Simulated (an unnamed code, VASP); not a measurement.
## Ta4N3: VASP beside the unnamed code

The input INCAR:

```
SYSTEM = Ta4N3
ALGO = Normal ; EDIFF = 1E-7
ENCUT = 520 ; GGA = PS
ISIF = 2 ; ISMEAR = 0
LASPH = .True. ; LCHARG = .False.
LREAL = .False. ; LWAVE = .False.
NBANDS = 38 ; NELM = 80
PREC = Accurate ; SIGMA = 0.1
```

The input KPOINTS:

```
k-points
0
Gamma
  12 12 12
  0 0 0
```

File POSCAR:

```
Ta4N3
1.0
   -2.1785721947      2.1785721947      4.2726760247
    2.1785721947     -2.1785721947      4.2726760247
    2.1785721947      2.1785721947     -4.2726760247
Ta N
4 3
Direct
    0.0000000000      0.5000000000      0.5000000000
    0.2607537427      0.2607537427      0.0000000000
    0.5000000000      0.0000000000      0.5000000000
    0.7392462573      0.7392462573      0.0000000000
    0.7500000000      0.2500000000      0.5000000000
    0.0000000000      0.0000000000      0.0000000000
    0.2500000000      0.7500000000      0.5000000000
```

Input for the unnamed code:

```yaml
crystal:
  lattice:
    - [-2.1785721947, 2.1785721947, 4.2726760247]
    - [2.1785721947, -2.1785721947, 4.2726760247]
    - [2.1785721947, 2.1785721947, -4.2726760247]
  atoms:
    - { symbol: Ta, position: [0.0, 0.5, 0.5] }
    - { symbol: Ta, position: [0.2607537427, 0.2607537427, 0.0] }
    - { symbol: Ta, position: [0.5, 0.0, 0.5] }
    - { symbol: Ta, position: [0.7392462573, 0.7392462573, 0.0] }
    - { symbol: "N", position: [0.75, 0.25, 0.5] }
    - { symbol: "N", position: [0.0, 0.0, 0.0] }
    - { symbol: "N", position: [0.25, 0.75, 0.5] }
basis:
  ecutwfc: 420
kpoints:
  mp_grid: { grid: [12, 12, 12] }
  band_path:
    path:
      - [[0.0, 0.0, 0.0], [0.0, 0.0, 0.5], [0.25, 0.25, 0.25], [0.0, 0.5, 0.0], [0.0, 0.0, 0.0], [0.5, 0.5, -0.5], [0.31499561, 0.68500439, -0.31499561]]
      - [[-0.31499561, 0.31499561, 0.31499561], [0.0, 0.0, 0.0]]
      - [[0.0, 0.0, 0.5], [-0.12999121, 0.12999121, 0.5]]
      - [[0.5, 0.5, -0.12999121], [0.5, 0.5, -0.5]]
    npoints: 14
hamiltonian:
  xc: pbesol
scf:
  occupations: { method: gaussian, width: 0.1 }
  n_extra_bands: 17
output:
  forces: true
  stress: true
  eigenvalues: true
  populations: true
  dos: { projected: true, de: 0.02, nscf_kmesh: { grid: [18, 18, 18] } }
  bader: true
  write_density: true
  write_potential: true
  elf: true
  volumetric_format: npy
```

Alike in both runs: task single point; functional PBEsol; k mesh 12 × 12 × 12; occupations gaussian, width 0.1 eV; no spin polarisation.

|  | VASP | unnamed code |
| --- | --- | --- |
| version | VASP 6.6.1 | unnamed code |
| potentials or method | VASP PAW PBE potentials, release 64 (Ta_pv, N) | scalar-relativistic, plane waves, PAW |
| plane-wave cutoff (eV) | 520 | 420 |
| valence electrons in the cell | 59 | 67 |

VASP gave:

| Property | Result |
| --- | --- |
| gap on the k mesh at the Fermi level (eV) | none |
| pressure (GPa) | 0.7 |
| traceless stress, the component that is largest in VASP (GPa) | 0.06 |
| rms of the force components (eV/Å) | 0.010 |

Task: Estimate the unnamed code's values.

Result: gap on the k mesh at the Fermi level (eV): none; pressure (GPa): 0.0; traceless stress, the component that is largest in VASP (GPa): 0.01; rms of the force components (eV/Å): 0.000.

VASP's potentials were made for PBE, not for PBEsol. Atom by atom the forces differ by 0.010 eV/Å (rms over components). A gap of «none» marks a metal or a gap that the smearing closes. VASP's potentials hold 59 valence electrons a cell and the unnamed code's 67, so a difference there can come from the potentials and not from the codes.

Spin-orbit coupling is off throughout.

How long it took:

- unnamed code: 121 s of wall time on 2 threads of an Arm Neoverse V2, started by `dft run input.yaml --threads 2 --pin off --max-ram 5120MiB --backend cpu --events-out ev --progress --plain --runs-dir out`.

Each time is that of a single run on a shared host, so it is rough. A run may also have computed things that aren't shown. The unnamed code was a development build. These times show the scale of the cost.
